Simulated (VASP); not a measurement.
B2P3:

```
B P
1.0
     4.39183    0.00000    0.00000
     0.00000    4.39183    0.00000
     0.00000    0.00000    4.39183
B P
2 3
Direct
  0.00000 0.00000 0.00000
  0.50000 0.50000 0.50000
  0.50000 0.00000 0.00000
  0.00000 0.50000 0.00000
  0.00000 0.00000 0.50000
```

The cell was generated, and may not be a known phase.

| Property | Result |
| --- | --- |
| Program | VASP 6.6.1 |
| Task | relaxation of cell and atoms |
| Functional | PBE |
| Potentials or basis | VASP PAW PBE potentials, release 64 (B, P) |
| Cutoff | 500 eV |
| k mesh | 4 × 4 × 4 |
| Occupations | gaussian, width 0.2 eV |
| Spin | no spin polarisation |

At the start: pressure -15.7 GPa; volume 16.94 Å³/atom.

Problem. Where does the relaxation end?

Solution. Over 3 steps the energy falls by 273.7 meV/atom and the volume is 12.79 Å³/atom (-24.5 %); space group Pm-3m (No. 221, to 0.1 Å) before and after.

The path:
```csv
step,energy change (eV),largest force (eV/Å),pressure (GPa),volume (Å³)
1,0.0000,0.0000,-15.75,84.71
2,-1.3461,0.0000,-3.28,65.89
3,-1.3687,0.0000,-0.41,63.97
```

Final structure:
```
B P
1.0
     3.99934    0.00000    0.00000
     0.00000    3.99934    0.00000
     0.00000    0.00000    3.99934
B P
2 3
Direct
  0.00000 0.00000 0.00000
  0.50000 0.50000 0.50000
  0.50000 0.00000 0.00000
  0.00000 0.50000 0.00000
  0.00000 0.00000 0.50000
```

Caveat: the volume moved by over 15 % at a fixed basis, so the end points are rough; an odd number of electrons without spin polarisation forces a metal; a magnetic or distorted state may lie lower.

The PBE cell relaxation behind this (5 atoms in its input) took 22 s of wall time on one MPI rank of Intel Xeon 8481C. Command: `mpirun -np 1 vasp_std > vasp.out`. The host was shared with other jobs.
